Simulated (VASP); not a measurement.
Crystal: TiN.

```
CELL_PARAMETERS angstrom
0.00000 2.12337 2.12337
2.12337 0.00000 2.12337
2.12337 2.12337 0.00000
ATOMIC_POSITIONS crystal
Ti 0.00000 0.00000 0.00000
N 0.50000 0.50000 0.50000
```

| Item | Value |
| --- | --- |
| Program | VASP 6.6.1 |
| Task | relaxation of cell and atoms |
| Functional | PBE |
| Dispersion | D3(BJ) |
| Potentials or basis | VASP PAW PBE potentials, release 64 (Ti_sv, N) |
| Cutoff | 600 eV |
| k mesh | 18 × 18 × 18 |
| Occupations | gaussian, width 0.1 eV |
| Spin | no spin polarisation |

At the start: pressure -7.7 GPa; volume 9.57 Å³/atom.

Problem. Where does the relaxation end?

Solution. Over 4 steps the energy falls by 6.6 meV/atom and the volume is 9.31 Å³/atom (-2.8 %); space group Fm-3m (No. 225, to 0.1 Å) before and after.

The path:
| step | energy change (eV) | largest force (eV/Å) | pressure (GPa) | volume (Å³) |
| --- | --- | --- | --- | --- |
| 1 | 0.0000 | 0.0000 | -7.75 | 19.15 |
| 2 | 0.0147 | 0.0000 | 12.70 | 17.89 |
| 3 | -0.0131 | 0.0000 | -0.09 | 18.62 |
| 4 | -0.0131 | 0.0000 | 0.08 | 18.61 |

Final structure:
```cif
data_structure
_symmetry_space_group_name_H-M 'P 1'
_symmetry_Int_Tables_number 1
_cell_length_a 2.9747
_cell_length_b 2.9747
_cell_length_c 2.9747
_cell_angle_alpha 60.000
_cell_angle_beta 60.000
_cell_angle_gamma 60.000
_cell_volume 18.61
loop_
_atom_site_label
_atom_site_type_symbol
_atom_site_fract_x
_atom_site_fract_y
_atom_site_fract_z
_atom_site_occupancy
Ti1 Ti 0.00000 0.00000 0.00000 1
N1 N 0.50000 0.50000 0.50000 1
```

Caveat: an odd number of electrons without spin polarisation forces a metal; a magnetic or distorted state may lie lower.

Cost: the PBE+D3(BJ) cell relaxation behind this (2 atoms in its input) took 1.8 min (wall time) on one MPI rank of Intel Xeon (Emerald Rapids). Command: `mpirun -np 1 vasp_std > vasp.out`. The host was shared with other jobs.
